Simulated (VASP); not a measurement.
# Ag (Pm-3m) in VASP: notebook, part 2 of 2

VASP 6.6.1. Earlier steps stand in the parts before.

### Step 3. Single point, PBEsol

INCAR

```
PREC     = Accurate       # precision mode
ENCUT    = 500            # plane-wave cutoff, eV
EDIFF    = 1E-6           # SCF threshold, eV
ISMEAR   = -1             # smearing method
SIGMA    = 0.05           # smearing width, eV
LREAL    = False          # projectors in reciprocal space
LASPH    = True           # aspherical terms in the spheres
NELM     = 120            # most SCF steps
ALGO     = Normal         # electronic algorithm
ISIF     = 2              # what is computed and relaxed
LWAVE    = False          # write WAVECAR
LCHARG   = True           # write CHGCAR
GGA      = PS             # functional
LELF     = True           # ELF
LVHAR    = True         
NBANDS   = 12             # bands
GGA_COMPAT= False
```

KPOINTS

```
Automatic mesh
0
Gamma
  15 15 15
```

POSCAR

```
Ag
1.0
    2.5893429779      0.0000000000      0.0000000000
    0.0000000000      2.5893429779      0.0000000000
    0.0000000000      0.0000000000      2.5893429779
Ag
1
Direct
    0.0000000000      0.0000000000      0.0000000000
```

Potentials or basis: VASP PAW PBE potentials, release 64 (Ag).

Started as:

```sh
$ cat potpaw_PBE.64/Ag/POTCAR > POTCAR
$ mpirun -np 1 vasp_std > vasp.out
```

OUTCAR:

```text
PREC = Accurate
   ENCUT = 500
   EDIFF = 1E-6
   ISMEAR = -1
   LREAL = False
   LASPH = True
   NELM = 120
   ISIF = 2
   GGA = PS

 ion  position               nearest neighbor table
   1  0.000  0.000  0.000-

  LATTYP: Found a simple cubic cell.
 ALAT       =     2.5893429779

  Lattice vectors:

 A1 = (   2.5893429779,   0.0000000000,   0.0000000000)
 A2 = (   0.0000000000,   2.5893429779,   0.0000000000)
 A3 = (   0.0000000000,   0.0000000000,   2.5893429779)

Analysis of symmetry for initial positions (statically):
=====================================================================
 Subroutine PRICEL returns:
 Original cell was already a primitive cell.

 Routine SETGRP: Setting up the symmetry group for a
 simple cubic supercell.

 Subroutine GETGRP returns: Found 48 space group operations
 (whereof 48 operations were pure point group operations)
 out of a pool of 48 trial point group operations.

The static configuration has the point symmetry O_h .

Analysis of symmetry for dynamics (positions and initial velocities):
=====================================================================
 Subroutine PRICEL returns:
 Original cell was already a primitive cell.

 Routine SETGRP: Setting up the symmetry group for a
 simple cubic supercell.

 Subroutine GETGRP returns: Found 48 space group operations
 (whereof 48 operations were pure point group operations)
 out of a pool of 48 trial point group operations.

The dynamic configuration has the point symmetry O_h .

 Subroutine INISYM returns: Found 48 space group operations
 (whereof 48 operations are pure point group operations),
 and found     1 'primitive' translations

----------------------------------------------------------------------------------------

                                     Primitive cell

  volume of cell :      17.3608

  direct lattice vectors                    reciprocal lattice vectors
     2.589342978  0.000000000  0.000000000     0.386198356  0.000000000  0.000000000
     0.000000000  2.589342978  0.000000000     0.000000000  0.386198356  0.000000000
     0.000000000  0.000000000  2.589342978     0.000000000  0.000000000  0.386198356

  length of vectors
     2.589342978  2.589342978  2.589342978     0.386198356  0.386198356  0.386198356

  position of ions in fractional coordinates (direct lattice)
     0.000000000  0.000000000  0.000000000

  ion indices of the primitive-cell ions
   primitive index   ion index
                 1           1

----------------------------------------------------------------------------------------

 KPOINTS: Automatic mesh

Automatic generation of k-mesh.
 Grid dimensions read from file:
 generate k-points for:   15   15   15

 Generating k-lattice:

  Cartesian coordinates                     Fractional coordinates (reciprocal lattice)
     0.025746557  0.000000000  0.000000000     0.066666667  0.000000000  0.000000000
     0.000000000  0.025746557  0.000000000     0.000000000  0.066666667  0.000000000
     0.000000000  0.000000000  0.025746557     0.000000000  0.000000000  0.066666667

  Length of vectors
     0.025746557  0.025746557  0.025746557

  Shift w.r.t. Gamma in fractional coordinates (k-lattice)
     0.000000000  0.000000000  0.000000000

 Subroutine IBZKPT returns following result:
 ===========================================

 Found    120 irreducible k-points:

 Following reciprocal coordinates:
            Coordinates               Weight
  0.000000  0.000000  0.000000      1.000000
  0.066667  0.000000  0.000000      6.000000
  0.133333  0.000000  0.000000      6.000000
  0.200000  0.000000  0.000000      6.000000
  0.266667  0.000000  0.000000      6.000000
  0.333333  0.000000  0.000000      6.000000
[... 16 lines left out ...]
  0.266667  0.200000  0.000000     24.000000
  0.333333  0.200000  0.000000     24.000000
 [... further k-points ...]
   k-points           NKPTS =    120   k-points in BZ     NKDIM =    120   number of bands    NBANDS=     12
   number of dos      NEDOS =    301   number of ions     NIONS =      1
   total plane-waves  NPLWV =   8000
   dimension x,y,z NGX =    20 NGY =   20 NGZ =   20
   dimension x,y,z NGXF=    40 NGYF=   40 NGZF=   40
   ions per type =               1
   NGX,Y,Z   is equivalent  to a cutoff of  12.84, 12.84, 12.84 a.u.
   NGXF,Y,Z  is equivalent  to a cutoff of  25.68, 25.68, 25.68 a.u.
 SYSTEM =  unknown system
   PREC   = accura    normal or accurate (medium, high low for compatibility)
   ISTART =      0    job   : 0-new  1-cont  2-samecut
   ICHARG =      2    charge: 1-file 2-atom 10-const
   ISPIN  =      1    spin polarized calculation?
   LNONCOLLINEAR =      F non collinear calculations
   LSORBIT =      F    spin-orbit coupling
   LASPH  =      T    aspherical Exc in radial PAW
   ENCUT  =  500.0 eV  36.75 Ry    6.06 a.u.   4.72  4.72  4.72*2*pi/ulx,y,z
   NELM   =    120;   NELMIN=  2; NELMDL= -5     # of ELM steps
   EDIFF  = 0.1E-05   stopping-criterion for ELM
   LREAL  =      F    real-space projection
   EDIFFG = 0.1E-04   stopping-criterion for IOM
   NSW    =      0    number of steps for IOM
   IBRION =     -1    ionic relax: 0-MD 1-quasi-New 2-CG
   NFREE  =      0    steps in history (QN), initial steepest desc. (CG)
   ISIF   =      2    stress and relaxation
   ISYM   =      2    0-nonsym 1-usesym 2-fastsym
   POTIM  = 0.5000    time-step for ionic-motion
   TEBEG  =    0.0;   TEEND  =   0.0 temperature during run
   PSTRESS=    0.0 pullay stress
   NELECT =      11.0000    total number of electrons
   NUPDOWN=      -1.0000    fix difference up-down
   EMIN   =  10.00;   EMAX   =-10.00  energy-range for DOS
   EFERMI =   0.00;   METHOD = LEGACY
   ISMEAR =    -1;   SIGMA  =   0.05  broadening in eV -4-tet -1-fermi 0-gaus
   EFERMI_NEDOS =   21; number of points for ismear=-14 and -15
   IALGO  =     38    algorithm
   IMIX   =      4    mixing-type and parameters
     AMIX     =   0.40;   BMIX     =  1.00
     AMIX_MAG =   1.60;   BMIX_MAG =  1.00
  volume/ion in A,a.u.               =      17.36       117.16
  Fermi-wavevector in a.u.,A,eV,Ry     =   1.406100  2.657143 26.900305  1.977117
  Thomas-Fermi vector in A             =   2.528494
   LORBIT       =      0    0 simple, 1 ext, 2 COOP (PROOUT), +10 PAW based schemes
   GGA     = PS    functional components
   LHFCALC =     F    Hartree Fock is set to
   AEXX    =    0.0000 exact exchange contribution
   IVDW    =     0    specifies the selected vdW correction
   LEPSILON=     F    determine dielectric tensor
   LRPA    =     F    only Hartree local field effects (RPA)
 non-spin polarized calculation
  energy-cutoff  :      500.00
  volume of cell :       17.36
 maximum number of plane-waves:       461
 NGX is ok and might be reduce to    20

 number of electron      11.0000004 magnetization

 Free energy of the ion-electron system (eV)
  ---------------------------------------------------
  ext. energy  EPLUGINS =         0.00000000
  ---------------------------------------------------
  free energy    TOTEN  =        -2.84305988 eV

  energy without entropy =       -2.84090812  energy(sigma->0) =       -2.84198400

 E-fermi :   7.8035     XC(G=0): -12.2098

 val. band max:        7.7652712728   @ k =   0.4667   0.1333   0.0667
 cond. band min:       8.0666283695   @ k =   0.4000   0.2000   0.2000
 fundamental gap:      0.3013570967
 Fermi energy:         7.8035490703

 k-point     1 :       0.0000    0.0000    0.0000
  band No.  band energies     occupation
      1       0.3570      2.00000
      2       1.2595      2.00000
      3       1.2595      2.00000
      4       5.2123      2.00000
      5       5.2123      2.00000
      6       5.2123      2.00000
      7      23.1355      0.00000
      8      23.1355      0.00000
      9      23.1355      0.00000
     10      29.1290      0.00000
     11      29.1290      0.00000
     12      29.6197      0.00000
[... 331 lines left out ...]
 k-point    24 :       0.3333    0.2000    0.0000
  band No.  band energies     occupation
      1       1.7818      2.00000
      2       2.5805      2.00000
      3       3.1266      2.00000
      4       4.2703      2.00000
      5       4.8524      2.00000
      6       5.5976      2.00000
      7      14.5971      0.00000
      8      20.8513      0.00000
      9      26.8366      0.00000
     10      28.4492      0.00000
     11      29.2197      0.00000
     12      34.7376      0.00000

 [... further k-points ...]

------------------------ aborting loop because EDIFF is reached ----------------------------------------

  FORCE on cell =-STRESS in cart. coord.  units (eV):
  Direction    XX          YY          ZZ          XY          YZ          ZX
  --------------------------------------------------------------------------------------
  -------------------------------------------------------------------------------------
  Total        1.3734795      1.3734795      1.3734795      0.0000000      0.0000000     -0.0000000
  in kB      126.7546879    126.7546879    126.7546879      0.0000000      0.0000000     -0.0000000
  external PRESSURE =     126.7546879 kB  Pullay stress =       0.0000000 kB

 VOLUME and BASIS-vectors are now :
 -----------------------------------------------------------------------------
  energy-cutoff  :      500.00
  volume of cell :       17.36
      direct lattice vectors                 reciprocal lattice vectors
     2.589342978  0.000000000  0.000000000     0.386198356  0.000000000  0.000000000
     0.000000000  2.589342978  0.000000000     0.000000000  0.386198356  0.000000000
     0.000000000  0.000000000  2.589342978     0.000000000  0.000000000  0.386198356

 POSITION                                       TOTAL-FORCE (eV/Angst)
 -----------------------------------------------------------------------------------
      0.00000      0.00000      0.00000         0.000000      0.000000      0.000000
 -----------------------------------------------------------------------------------
    total drift:                                0.000000      0.000000      0.000000

  FREE ENERGIE OF THE ION-ELECTRON SYSTEM (eV)
  ---------------------------------------------------
  free  energy   TOTEN  =        -2.8430598808 eV

  energy  without entropy=       -2.8409081240  energy(sigma->0) =       -2.84198400
```

Wall time 17 s (1 thread of Intel Xeon 8481C, shared host); peak memory 0.14 GiB.

Results:

| Item | Value |
| --- | --- |
| Free energy | -2.8431 eV |
| Pressure | 12.7 GPa |
| Band gap on the k mesh | zero (an odd number of electrons rules out a gap without spin polarisation) |

Caveat: the cell stands under pressure; the PAW data sets were made with another functional, which shifts forces and pressure a little.

### Step 4. Relaxation of cell and atoms, PBEsol, target pressure 13 GPa, at which the enthalpy is minimised

This run uses another cell than the first one, of 16.25 Å³/atom.

INCAR

```
SYSTEM = Ag
PREC     = Accurate       ! precision mode
ENCUT    = 500            ! plane-wave cutoff, eV
EDIFF    = 1E-7           ! SCF threshold, eV
ISMEAR   = -1             ! smearing method
SIGMA    = 0.05           ! smearing width, eV
LREAL    = .False.        ! projectors in reciprocal space
LASPH    = .True.         ! aspherical terms in the spheres
NELM     = 120            ! most SCF steps
ALGO     = Normal         ! electronic algorithm
ISIF     = 3              ! what is computed and relaxed
LWAVE    = .False.        ! write WAVECAR
LCHARG   = .False.        ! write CHGCAR
GGA      = PS             ! functional
IBRION   = 2              ! ionic algorithm
NSW      = 60             ! ionic steps
EDIFFG   = -0.005         ! ionic threshold
PSTRESS  = 130.0        
GGA_COMPAT= .False.      
NELMIN   = 4
```

KPOINTS

```
regular mesh
0
Gamma
  15 15 15
  0 0 0
```

POSCAR

```
Ag
1.0
    2.5326744065      0.0000000000      0.0000000000
    0.0000000000      2.5326744065      0.0000000000
    0.0000000000      0.0000000000      2.5326744065
Ag
1
Direct
    0.0000000000      0.0000000000      0.0000000000
```

Potentials or basis: VASP PAW PBE potentials, release 64 (Ag).

Started as:

```sh
$ cat potpaw_PBE.64/Ag/POTCAR > POTCAR
$ mpirun -np 1 vasp_std > vasp.out
```

OUTCAR:

```text
SYSTEM = Ag
   PREC = Accurate
   ENCUT = 500
   EDIFF = 1E-7
   ISMEAR = -1
   LREAL = .False.
   LASPH = .True.
   NELM = 120
   ISIF = 3
   GGA = PS
   IBRION = 2
   NSW = 60
   EDIFFG = -0.005
   PSTRESS = 130.0
   NELMIN = 4

 ion  position               nearest neighbor table
   1  0.000  0.000  0.000-

  LATTYP: Found a simple cubic cell.
 ALAT       =     2.5326744065

  Lattice vectors:

 A1 = (   2.5326744065,   0.0000000000,   0.0000000000)
 A2 = (   0.0000000000,   2.5326744065,   0.0000000000)
 A3 = (   0.0000000000,   0.0000000000,   2.5326744065)

Analysis of symmetry for initial positions (statically):
=====================================================================
 Subroutine PRICEL returns:
 Original cell was already a primitive cell.

 Routine SETGRP: Setting up the symmetry group for a
 simple cubic supercell.

 Subroutine GETGRP returns: Found 48 space group operations
 (whereof 48 operations were pure point group operations)
 out of a pool of 48 trial point group operations.

The static configuration has the point symmetry O_h .

Analysis of symmetry for dynamics (positions and initial velocities):
=====================================================================
 Subroutine PRICEL returns:
 Original cell was already a primitive cell.

 Routine SETGRP: Setting up the symmetry group for a
 simple cubic supercell.

 Subroutine GETGRP returns: Found 48 space group operations
 (whereof 48 operations were pure point group operations)
 out of a pool of 48 trial point group operations.

The dynamic configuration has the point symmetry O_h .

 Subroutine INISYM returns: Found 48 space group operations
 (whereof 48 operations are pure point group operations),
 and found     1 'primitive' translations

----------------------------------------------------------------------------------------

[... 121 lines left out ...]
 conjugate gradient relaxation of ions
 non-spin polarized calculation
  energy-cutoff  :      500.00
  volume of cell :       16.25
 maximum number of plane-waves:       437
   NGX =  9   NGY =  9   NGZ =  9

--------------------------------------- Ionic step        1  -------------------------------------------

 number of electron      10.9999995 magnetization

 Free energy of the ion-electron system (eV)
  ---------------------------------------------------
  ext. energy  EPLUGINS =         0.00000000
  ---------------------------------------------------
  free energy    TOTEN  =        -2.71513801 eV

  energy without entropy =       -2.71309572  energy(sigma->0) =       -2.71411686

------------------------ aborting loop because EDIFF is reached ----------------------------------------

  FORCE on cell =-STRESS in cart. coord.  units (eV):
  Direction    XX          YY          ZZ          XY          YZ          ZX
  --------------------------------------------------------------------------------------
  -------------------------------------------------------------------------------------
  Total        2.5099402      2.5099402      2.5099402     -0.0000000      0.0000000      0.0000000
  in kB      247.5345754    247.5345754    247.5345754     -0.0000000      0.0000000      0.0000000
  external PRESSURE =     117.5345754 kB  Pullay stress =     130.0000000 kB
[... 98 lines left out ...]
--------------------------------------- Ionic step        4  -------------------------------------------

 number of electron      10.9999995 magnetization

 Free energy of the ion-electron system (eV)
  ---------------------------------------------------
  ext. energy  EPLUGINS =         0.00000000
  ---------------------------------------------------
  free energy    TOTEN  =        -2.84056636 eV

  energy without entropy =       -2.83841268  energy(sigma->0) =       -2.83948952

 E-fermi :   7.8250     XC(G=0): -12.2195

 val. band max:        7.7855688165   @ k =   0.4667   0.1333   0.0667
 cond. band min:       8.0900476733   @ k =   0.4000   0.2000   0.2000
 fundamental gap:      0.3044788568
 Fermi energy:         7.8249893885

 k-point     1 :       0.0000    0.0000    0.0000
  band No.  band energies     occupation
      1       0.3678      2.00000
      2       1.2716      2.00000
      3       1.2716      2.00000
      4       5.2349      2.00000
      5       5.2349      2.00000
      6       5.2349      2.00000
      7      23.1700      0.00000
      8      23.1700      0.00000
      9      23.1700      0.00000
[... 265 lines left out ...]
 k-point    24 :       0.3333    0.2000    0.0000
  band No.  band energies     occupation
      1       1.7952      2.00000
      2       2.5950      2.00000
      3       3.1431      2.00000
      4       4.2901      2.00000
      5       4.8740      2.00000
      6       5.6175      2.00000
      7      14.6276      0.00000
      8      20.8865      0.00000
      9      26.8710      0.00000

 [... further k-points ...]

------------------------ aborting loop because EDIFF is reached ----------------------------------------

  FORCE on cell =-STRESS in cart. coord.  units (eV):
  Direction    XX          YY          ZZ          XY          YZ          ZX
  --------------------------------------------------------------------------------------
  -------------------------------------------------------------------------------------
  Total        1.4024014      1.4024014      1.4024014      0.0000000     -0.0000000      0.0000000
  in kB      129.6352469    129.6352469    129.6352469      0.0000000     -0.0000000      0.0000000
  external PRESSURE =      -0.3647531 kB  Pullay stress =     130.0000000 kB
[... 20 lines left out ...]
  energy  without entropy=       -2.8384126788  energy(sigma->0) =       -2.83948952

  enthalpy is  TOTEN    =        -1.4342190656 eV   P V=        1.4063472977

 reached required accuracy - stopping structural energy minimisation
```

CONTCAR:

```text
Ag
   1.00000000000000
     2.5879344451338526    0.0000000000000000    0.0000000000000000
    -0.0000000000000000    2.5879344451338526    0.0000000000000000
    -0.0000000000000000    0.0000000000000000    2.5879344451338526
  Ag
     1
Direct
     0.0000000000000000    0.0000000000000000    0.0000000000000000

  0.00000000E+00  0.00000000E+00  0.00000000E+00
```

It took 28 s on 1 thread of Intel Xeon (Emerald Rapids), shared host; peak memory 0.14 GiB.

Results:

```yaml
Free_energy: -2.8406 eV
Relaxed_volume: 17.33 Å³/atom
Relaxed_cell: a = 2.588 Å, b = 2.588 Å, c = 2.588 Å, α = 90.00°, β = 90.00°, γ = 90.00°
Space_group_after_relaxing_to_0.1_Å: Pm-3m (No. 221)
Energy_change_on_relaxing_the_run_minimises_the_enthalpy: -125.4 meV/atom
Ionic_steps: 4
Pressure_after_relaxing: 13.0 GPa
Band_gap_on_the_k_mesh: zero (an odd number of electrons rules out a gap without spin polarisation)
```

The path:
```csv
step,energy change (eV),largest force (eV/Å),pressure (GPa),volume (Å³)
1,0.0000,0.0000,24.75,16.25
2,-0.1968,0.0000,0.49,19.21
3,-0.1278,0.0000,12.71,17.36
4,-0.1254,0.0000,12.96,17.33
```

Final structure:
```xyz
1
Lattice="2.5879 0.0000 0.0000 0.0000 2.5879 0.0000 0.0000 0.0000 2.5879" Properties=species:S:1:pos:R:3 pbc="T T T"
Ag    0.0000    0.0000    0.0000
```

Caveat: the cell is relaxed towards a set pressure, so the run minimises the enthalpy, not the energy; the PAW data sets were made with another functional, which shifts forces and pressure a little.

### Step 5. Overview

```tsv
task	cell	gap on the mesh (eV)	pressure (GPa)
relaxation of cell and atoms	relaxed to 13 GPa from a = 2.589 Å, 1 atom	none	13.0
single point	a = 2.589 Å, 1 atom	none	12.7
relaxation of cell and atoms	relaxed to 13 GPa from a = 2.533 Å, 1 atom	none	13.0
```

Alike in all rows: level PBEsol; potentials or basis VASP PAW PBE potentials, release 64 (Ag); no spin polarisation; k mesh 15 × 15 × 15; cutoff (eV) 500; smearing fermi-dirac 0.05 eV.

Caveats: the PAW data sets were made with another functional, which shifts forces and pressure a little; the cell is relaxed towards a set pressure, so the run minimises the enthalpy, not the energy (at least some runs); the cell stands under pressure (at least some runs).

Total energies depend on the potentials used, so only differences within one code and one set of settings carry meaning.

The gap in the log of VASP goes by the Fermi energy; the results here count the filled bands.